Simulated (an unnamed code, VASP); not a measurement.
**Sr4AgRu: VASP beside the unnamed code**

INCAR

```
SYSTEM = Sr4AgRu
ALGO = Fast ; EDIFF = 1E-6
EDIFFG = -0.04 ; ENCUT = 600
GGA = PE ; IBRION = 2
ISIF = 3 ; ISMEAR = 0
LASPH = .True. ; LCHARG = .False.
LREAL = .False. ; LWAVE = .False.
NELM = 60 ; NSW = 90
PREC = Accurate ; SIGMA = 0.1
```

Contents of KPOINTS:

```
k-points
0
Gamma
  6 6 2
  0 0 0
```

Contents of POSCAR:

```
Sr4AgRu
1.0
    4.9403683100      0.0000000000      0.0000000000
   -2.4701841500      4.2784844600      0.0000000000
    0.0000000000      0.0000000000      8.8986277400
Sr Ag Ru
4 1 1
Direct
    0.3333333300      0.6666666700      0.8104009200
    0.3333333300      0.6666666700      0.1895990800
    0.6666666700      0.3333333300      0.1895990800
    0.6666666700      0.3333333300      0.8104009200
    0.0000000000      0.0000000000      0.5000000000
    0.0000000000      0.0000000000      0.0000000000
```

Input for the unnamed code:

```yaml
crystal:
  lattice:
    - [4.94036831, 0.0, 0.0]
    - [-2.47018415, 4.27848446, 0.0]
    - [0.0, 0.0, 8.89862774]
  atoms:
    - { symbol: Sr, position: [0.33333333, 0.66666667, 0.81040092] }
    - { symbol: Sr, position: [0.33333333, 0.66666667, 0.18959908] }
    - { symbol: Sr, position: [0.66666667, 0.33333333, 0.18959908] }
    - { symbol: Sr, position: [0.66666667, 0.33333333, 0.81040092] }
    - { symbol: Ag, position: [0.0, 0.0, 0.5] }
    - { symbol: Ru, position: [0.0, 0.0, 0.0] }
basis:
  ecutwfc: 420
kpoints:
  mp_grid: { grid: [6, 6, 2] }
hamiltonian:
  xc: pbe
scf:
  occupations: { method: gaussian, width: 0.1 }
  lower_state_search: "off"
output:
  forces: true
  stress: true
  eigenvalues: true
relax:
  adjacent_minimum: "off"
  f_tol: 0.04
  max_steps: 70
  cell: { stress_tol: 0.4 }
```

Alike in both runs: task relaxation of cell and atoms; functional PBE; k mesh 6 × 6 × 2; occupations gaussian, width 0.1 eV; no spin polarisation.

|  | VASP | unnamed code |
| --- | --- | --- |
| version | VASP 6.6.1 | unnamed code |
| potentials or method | VASP PAW PBE potentials, release 64 (Sr_sv, Ag, Ru_pv) | scalar-relativistic, plane waves, PAW |
| plane-wave cutoff (eV) | 600 | 420 |
| valence electrons in the cell | 65 | 75 |

```tsv
	VASP	unnamed code	unnamed code less VASP
gap on the k mesh at the Fermi level, each at its own relaxed structure (eV)	none	none	-
relaxed volume (Å³/atom)	30.68	30.47	-0.211
relaxed length of the cell vector where the two differ most in proportion (Å)	5.534	5.508	-0.0265
```

A gap of «none» marks a metal or a gap that the smearing closes. VASP's potentials hold 65 valence electrons a cell and the unnamed code's 75, so a difference there can come from the potentials and not from the codes.

How long it took:

|  | VASP | unnamed code |
| --- | --- | --- |
| wall time | not given | 46 s |
| run on | 1 core | 1 thread |
| processor | Intel Xeon 6975P-C (Granite Rapids) | Intel Xeon 6975P-C (Granite Rapids) |
| launch command | `mpirun -np 1 vasp_std > vasp.out` | `dft run input.yaml --threads 1 --pin off --max-ram 2560MiB --backend cpu --events-out ev --progress --plain --runs-dir out` |

Each time is that of a single run on a host shared with other jobs, which can slow it. The unnamed code's time covers its whole relaxation, of 9 steps. The unnamed code was a development build. These times show the scale of the cost.
